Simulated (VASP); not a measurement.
Runs of VASP 6.6.1 on Bi2Te3. The structure is that of space group R3m (No. 160), or close to it. The cells are those of the table. 

```csv
cell,gap on the mesh (eV),pressure (GPa),largest force (eV/Å)
"a = 10.268 Å, angles 24.8°, 5 atoms",none,-1.8,1.29
"a = 10.448 Å, angles 24.8°, 5 atoms",none,-3.9,1.11
"a = 9.987 Å, angles 24.8°, 5 atoms",0.01,(c),1.60
"a = 10.535 Å, angles 24.8°, 5 atoms",none,(b),1.03
"a = 10.176 Å, angles 24.8°, 5 atoms",none,-0.5,1.39
"a = 10.082 Å, angles 24.8°, 5 atoms",none,1.1,1.49
"a = 10.359 Å, angles 24.8°, 5 atoms",none,(a),1.20
```

Alike in all rows: task single point; level LDA; potentials or basis VASP PAW LDA potentials, release 64 (Bi_d, Te); no spin polarisation; k mesh 5 × 5 × 5; cutoff (eV) 520; smearing fermi-dirac 0.1 eV.

**Question.** Fill in the values left out.

**Answer.** (a) -3.0; (b) -4.8; (c) 3.0.

Caveats: spin-orbit coupling is left out, which moves the levels of the heavy elements; forces of over 1 eV/Å act on the atoms, so gaps and moduli don't describe the material at rest; the cell stands under tension (at least some runs); the smearing spreads over this small gap (at least some runs).

A k mesh can miss the band edges, and the runs leave out spin-orbit coupling on Bi, Te.

A gap of «none» marks levels without a gap at the run's occupations.

Timing: 7 timed runs behind this (LDA single point; inputs of 5 atoms) took 3.8 to 4.5 min of wall time each (median 4 min), on one MPI rank of Intel Xeon 6975P-C (Granite Rapids). Launch command: `mpirun -np 1 vasp_std > vasp.out`. The hosts were shared with other jobs, which can slow a run.
